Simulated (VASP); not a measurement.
# NiO in VASP: further runs

The runs below take NiO through electric field gradients, with PBE.

All numbers are computed with VASP 6.6.1; they aren't measurements. Logs are shortened: lines on timing, memory, paths and dates and some standing lists are left out, and cuts for length are marked.

## (1) The cell of the first run

The structure is tetragonal, space group I4/mmm (No. 139). The conventional cell has a = 2.958 Å, b = 2.958 Å, c = 4.308 Å, α = 90.00°, β = 90.00°, γ = 90.00°. Ni (site symmetry 4/mmm) has 6 O at 2.09 to 2.15 Å within 2.8 Å. Within 2.8 Å of O (site symmetry 4/mmm) lie 6 Ni at 2.09 to 2.15 Å.

## (2) Electric field gradients, PBE, collinear spin, ferromagnetic start (zz strain of +3 %)

Input file INCAR:

```
  PREC = Accurate
  ENCUT = 520
  EDIFF = 1E-8
  ISMEAR = -1
  SIGMA = 0.03
  LREAL = False
  LASPH = True
  NELM = 200
  ALGO = Normal
  ISIF = 2
  LWAVE = False
  LCHARG = False
  ISPIN = 2
  MAGMOM = 1.5 0
  LORBIT = 11
  LMAXMIX = 4
  GGA = PE
  LEFG = True
  NBANDS = 19
  GGA_COMPAT = False
```

Input file KPOINTS:

```
Automatic mesh
0
Gamma
  17 17 17
```

Input file POSCAR:

```
NiO
1.0
    0.0000000000      2.0913100000      2.1540493000
    2.0913100000      0.0000000000      2.1540493000
    2.0913100000      2.0913100000      0.0000000000
Ni O
1 1
Direct
    0.0000000000      0.0000000000      0.0000000000
    0.5000000000      0.5000000000      0.5000000000
```

Potentials or basis: VASP PAW PBE potentials, release 64 (Ni, O).

Run with:

```bash
> cat potpaw_PBE.64/Ni/POTCAR potpaw_PBE.64/O/POTCAR > POTCAR
> mpirun -np 1 vasp_std > vasp.out
```

OUTCAR:

```text
PREC = Accurate
   ENCUT = 520
   EDIFF = 1E-8
   ISMEAR = -1
   LREAL = False
   LASPH = True
   NELM = 200
   ISIF = 2
   ISPIN = 2
   LORBIT = 11
   GGA = PE

 ion  position               nearest neighbor table
   1  0.000  0.000  0.000-   2 2.09   2 2.09   2 2.09   2 2.09   2 2.15   2 2.15
   2  0.500  0.500  0.500-   1 2.09   1 2.09   1 2.09   1 2.09   1 2.15   1 2.15

  LATTYP: Found a body centered tetragonal cell.
 ALAT       =     2.9575589651
 C/A-ratio  =     1.4566399692

  Lattice vectors:

 A1 = (  -2.0913100000,   0.0000000000,   2.1540493000)
 A2 = (   2.0913100000,   0.0000000000,   2.1540493000)
 A3 = (   0.0000000000,   2.0913100000,  -2.1540493000)

Analysis of symmetry for initial positions (statically):
=====================================================================
 Subroutine PRICEL returns:
 Original cell was already a primitive cell.

 Routine SETGRP: Setting up the symmetry group for a
 body centered tetragonal supercell.

 Subroutine GETGRP returns: Found 16 space group operations
 (whereof 16 operations were pure point group operations)
 out of a pool of 16 trial point group operations.

The static configuration has the point symmetry D_4h.

Analysis of symmetry for dynamics (positions and initial velocities):
=====================================================================
 Subroutine PRICEL returns:
 Original cell was already a primitive cell.

 Routine SETGRP: Setting up the symmetry group for a
 body centered tetragonal supercell.

 Subroutine GETGRP returns: Found 16 space group operations
 (whereof 16 operations were pure point group operations)
 out of a pool of 16 trial point group operations.

The dynamic configuration has the point symmetry D_4h.

Analysis of structural, dynamic, and magnetic symmetry:
=====================================================================
 Subroutine PRICEL returns:
 Original cell was already a primitive cell.

 Routine SETGRP: Setting up the symmetry group for a
 body centered tetragonal supercell.

 Subroutine GETGRP returns: Found 16 space group operations
 (whereof 16 operations were pure point group operations)
 out of a pool of 16 trial point group operations.

The overall configuration has the point symmetry D_4h.

 Subroutine INISYM returns: Found 16 space group operations
 (whereof 16 operations are pure point group operations),
 and found     1 'primitive' translations

----------------------------------------------------------------------------------------

                                     Primitive cell

  volume of cell :      18.8418

  direct lattice vectors                    reciprocal lattice vectors
     0.000000000  2.091310000  2.154049300    -0.239084593  0.239084593  0.232120964
     2.091310000  0.000000000  2.154049300     0.239084593 -0.239084593  0.232120964
     2.091310000  2.091310000  0.000000000     0.239084593  0.239084593 -0.232120964

  length of vectors
     3.002250140  3.002250140  2.957558965     0.410125624  0.410125624  0.410125624

  position of ions in fractional coordinates (direct lattice)
     0.000000000  0.000000000  0.000000000
     0.500000000  0.500000000  0.500000000

  ion indices of the primitive-cell ions
   primitive index   ion index
                 1           1
                 2           2

----------------------------------------------------------------------------------------

 KPOINTS: Automatic mesh

Automatic generation of k-mesh.
 Grid dimensions read from file:
 generate k-points for:   17   17   17

 Generating k-lattice:

  Cartesian coordinates                     Fractional coordinates (reciprocal lattice)
    -0.014063800  0.014063800  0.013654174     0.058823529  0.000000000  0.000000000
     0.014063800 -0.014063800  0.013654174     0.000000000  0.058823529  0.000000000
     0.014063800  0.014063800 -0.013654174     0.000000000  0.000000000  0.058823529

  Length of vectors
     0.024125037  0.024125037  0.024125037

  Shift w.r.t. Gamma in fractional coordinates (k-lattice)
     0.000000000  0.000000000  0.000000000

 Subroutine IBZKPT returns following result:
 ===========================================

 Found    405 irreducible k-points:

 Following reciprocal coordinates:
            Coordinates               Weight
  0.000000  0.000000  0.000000      1.000000
  0.058824 -0.000000  0.000000      8.000000
  0.117647 -0.000000  0.000000      8.000000
  0.176471 -0.000000  0.000000      8.000000
  0.235294 -0.000000  0.000000      8.000000
  0.294118  0.000000  0.000000      8.000000
[... 16 lines left out ...]
 -0.176471  0.058824  0.000000      8.000000
 -0.117647  0.058824  0.000000      8.000000
 [... further k-points ...]
   k-points           NKPTS =    405   k-points in BZ     NKDIM =    405   number of bands    NBANDS=     19
   number of dos      NEDOS =    301   number of ions     NIONS =      2
   total plane-waves  NPLWV =  13824
   dimension x,y,z NGX =    24 NGY =   24 NGZ =   24
   dimension x,y,z NGXF=    48 NGYF=   48 NGZF=   48
   ions per type =               1   1
   NGX,Y,Z   is equivalent  to a cutoff of  13.29, 13.29, 13.49 a.u.
   NGXF,Y,Z  is equivalent  to a cutoff of  26.58, 26.58, 26.98 a.u.
 SYSTEM =  unknown system
   PREC   = accura    normal or accurate (medium, high low for compatibility)
   ISTART =      0    job   : 0-new  1-cont  2-samecut
   ICHARG =      2    charge: 1-file 2-atom 10-const
   ISPIN  =      2    spin polarized calculation?
   LNONCOLLINEAR =      F non collinear calculations
   LSORBIT =      F    spin-orbit coupling
   LASPH  =      T    aspherical Exc in radial PAW
   ENCUT  =  520.0 eV  38.22 Ry    6.18 a.u.   5.58  5.58  5.50*2*pi/ulx,y,z
   NELM   =    200;   NELMIN=  2; NELMDL= -5     # of ELM steps
   EDIFF  = 0.1E-07   stopping-criterion for ELM
   LREAL  =      F    real-space projection
   EDIFFG = 0.1E-06   stopping-criterion for IOM
   NSW    =      0    number of steps for IOM
   IBRION =     -1    ionic relax: 0-MD 1-quasi-New 2-CG
   NFREE  =      0    steps in history (QN), initial steepest desc. (CG)
   ISIF   =      2    stress and relaxation
   ISYM   =      2    0-nonsym 1-usesym 2-fastsym
   POTIM  = 0.5000    time-step for ionic-motion
   TEBEG  =    0.0;   TEEND  =   0.0 temperature during run
   PSTRESS=    0.0 pullay stress
   NELECT =      16.0000    total number of electrons
   NUPDOWN=      -1.0000    fix difference up-down
   EMIN   =  10.00;   EMAX   =-10.00  energy-range for DOS
   EFERMI =   0.00;   METHOD = LEGACY
   ISMEAR =    -1;   SIGMA  =   0.03  broadening in eV -4-tet -1-fermi 0-gaus
   EFERMI_NEDOS =   21; number of points for ismear=-14 and -15
   IALGO  =     38    algorithm
   IMIX   =      4    mixing-type and parameters
     AMIX     =   0.40;   BMIX     =  1.00
     AMIX_MAG =   1.60;   BMIX_MAG =  1.00
  volume/ion in A,a.u.               =       9.42        63.58
  Fermi-wavevector in a.u.,A,eV,Ry     =   1.550270  2.929585 32.699385  2.403337
  Thomas-Fermi vector in A             =   2.654957
   LORBIT       =     11    0 simple, 1 ext, 2 COOP (PROOUT), +10 PAW based schemes
   GGA     = PE    functional components
   LHFCALC =     F    Hartree Fock is set to
   AEXX    =    0.0000 exact exchange contribution
   IVDW    =     0    specifies the selected vdW correction
   LEPSILON=     F    determine dielectric tensor
   LRPA    =     F    only Hartree local field effects (RPA)
 spin polarized calculation
  energy-cutoff  :      520.00
  volume of cell :       18.84
 maximum number of plane-waves:       533
   NGX = 11   NGY = 11   NGZ = 11

 number of electron      16.0000014 magnetization       1.7840604

 Free energy of the ion-electron system (eV)
  ---------------------------------------------------
  ext. energy  EPLUGINS =         0.00000000
  ---------------------------------------------------
  free energy    TOTEN  =       -11.47798669 eV

  energy without entropy =      -11.47476382  energy(sigma->0) =      -11.47637526

 E-fermi :   7.3958     XC(G=0): -12.4804

 val. band max:        7.3929074902   @ k =  -0.3529   0.2353   0.0000
 cond. band min:       7.4010371555   @ k =   0.2353   0.0588   0.1176
 fundamental gap:      0.0081296653
 Fermi energy:         7.3958136355

 spin component 1

 k-point     1 :       0.0000    0.0000    0.0000
  band No.  band energies     occupation
      1     -12.6453      1.00000
      2       4.2718      1.00000
      3       4.3066      1.00000
      4       4.5226      1.00000
      5       4.5226      1.00000
      6       4.6121      1.00000
[... 11 lines left out ...]
     18      32.2882      0.00000
     19      33.4945      0.00000

 k-point     2 :       0.0588   -0.0000    0.0000
  band No.  band energies     occupation
      1     -12.6081      1.00000
      2       3.8812      1.00000
      3       3.9083      1.00000
      4       4.1147      1.00000
      5       4.7089      1.00000
      6       4.7918      1.00000
[... 476 lines left out ...]
 k-point    24 :      -0.1176    0.0588    0.0000
  band No.  band energies     occupation
      1     -12.4125      1.00000
      2       2.7689      1.00000
      3       2.9918      1.00000
      4       3.6408      1.00000
      5       4.6564      1.00000
      6       4.9405      1.00000
[... 11 lines left out ...]
     18      34.0861      0.00000
     19      36.6603      0.00000

 [... further k-points ...]

 spin component 2

 k-point     1 :       0.0000    0.0000    0.0000
  band No.  band energies     occupation
      1     -12.1942      1.00000
      2       5.0232      1.00000
      3       5.0232      1.00000
      4       5.1659      1.00000
      5       5.5530      1.00000
      6       5.6820      1.00000
[... 11 lines left out ...]
     18      32.8952      0.00000
     19      34.0839      0.00000

 k-point     2 :       0.0588   -0.0000    0.0000
  band No.  band energies     occupation
      1     -12.1558      1.00000
      2       4.6491      1.00000
      3       4.8439      1.00000
      4       4.9305      1.00000
      5       5.6534      1.00000
      6       5.7336      1.00000
[... 476 lines left out ...]
 k-point    24 :      -0.1176    0.0588    0.0000
  band No.  band energies     occupation
      1     -11.9542      1.00000
      2       3.3805      1.00000
      3       4.1871      1.00000
      4       4.3889      1.00000
      5       5.7907      1.00000
      6       5.9814      1.00000
[... 11 lines left out ...]
     18      34.6504      0.00000
     19      37.2553      0.00000

 [... further k-points ...]
[... 5 lines left out ...]
  --------------------------------------------------------------------------------------
  -------------------------------------------------------------------------------------
  Total       -0.0487793     -0.0487793     -0.2762202      0.0000000      0.0000000      0.0000000
  in kB       -4.1478567     -4.1478567    -23.4878688      0.0000000      0.0000000      0.0000000
  external PRESSURE =     -10.5945274 kB  Pullay stress =       0.0000000 kB

 VOLUME and BASIS-vectors are now :
 -----------------------------------------------------------------------------
  energy-cutoff  :      520.00
  volume of cell :       18.84
      direct lattice vectors                 reciprocal lattice vectors
     0.000000000  2.091310000  2.154049300    -0.239084593  0.239084593  0.232120964
     2.091310000  0.000000000  2.154049300     0.239084593 -0.239084593  0.232120964
     2.091310000  2.091310000  0.000000000     0.239084593  0.239084593 -0.232120964

 POSITION                                       TOTAL-FORCE (eV/Angst)
 -----------------------------------------------------------------------------------
      0.00000      0.00000      0.00000         0.000000     -0.000000      0.000000
      2.09131      2.09131      2.15405        -0.000000      0.000000      0.000000
 -----------------------------------------------------------------------------------
    total drift:                                0.000000     -0.000000     -0.000000

  FREE ENERGIE OF THE ION-ELECTRON SYSTEM (eV)
  ---------------------------------------------------
  free  energy   TOTEN  =       -11.4779866928 eV

  energy  without entropy=      -11.4747638172  energy(sigma->0) =      -11.47637526

 Electric field gradients (V/A^2)
---------------------------------------------------------------------
 ion       V_xx      V_yy      V_zz      V_xy      V_xz      V_yz
---------------------------------------------------------------------
   1      -1.336    -1.336     2.673    -0.004    -0.002    -0.002
   2       3.521     3.521    -7.042    -0.003    -0.002    -0.002
---------------------------------------------------------------------

 Electric field gradients after diagonalization (V/A^2)
 (convention: |V_zz| > |V_xx| > |V_yy|)
----------------------------------------------------------------------
 ion       V_xx      V_yy      V_zz     asymmetry (V_yy - V_xx)/ V_zz
----------------------------------------------------------------------
   1      -1.341    -1.332     2.673       0.003
   2       3.524     3.518    -7.042       0.001
----------------------------------------------------------------------

           NMR quadrupolar parameters

 Cq : quadrupolar parameter    Cq=e*Q*V_zz/h
 eta: asymmetry parameters     (V_yy - V_xx)/ V_zz
 Q  : nuclear electric quadrupole moment in mb (millibarn)
----------------------------------------------------------------------
 ion       Cq(MHz)       eta       Q (mb)
----------------------------------------------------------------------
   1       0.006       0.003       1.000
   2      -0.017       0.001       1.000
----------------------------------------------------------------------

 total charge

# of ion       s       p       d       tot
------------------------------------------
    1        0.323   0.381   8.224   8.927
    2        1.556   3.408   0.000   4.964
--------------------------------------------------
tot          1.879   3.789   8.224  13.891

 magnetization (x)

# of ion       s       p       d       tot
------------------------------------------
    1        0.011   0.014   1.438   1.464
    2        0.027   0.248   0.000   0.275
--------------------------------------------------
tot          0.038   0.262   1.438   1.739
```

It took 8.1 min on 1 thread of Intel Xeon 8259CL, shared host; peak memory 0.3 GiB.

What came out:

* Free energy: -11.4780 eV
* Pressure: -1.1 GPa
* Net moment: 1.78 μB per cell
* Site moments: Ni +1.46; O +0.28 μB
* Largest electric field gradient by atom: Ni +2.7; O -7.0 V/Å²
* Valence electrons inside the program's atomic spheres: Ni 8.93; O 4.96

Electric field gradients, principal values (V/Å²):
```tsv
atom	least	middle	greatest (by size)
1 Ni	-1.332	-1.341	2.673
2 O	3.518	3.524	-7.042
```

Caveat: the cell differs from its parent crystal (zz strain of +3 %); without QUAD_EFG the Cq values of the log hold for a quadrupole moment of 1 mb, not for the nuclei; a cell with one magnetic atom can't hold antiferromagnetic order, which such compounds often take; semilocal functionals often make such compounds metallic where correlation or magnetic order opens a gap, which also shifts bond lengths.

[end of part 1 of 2]
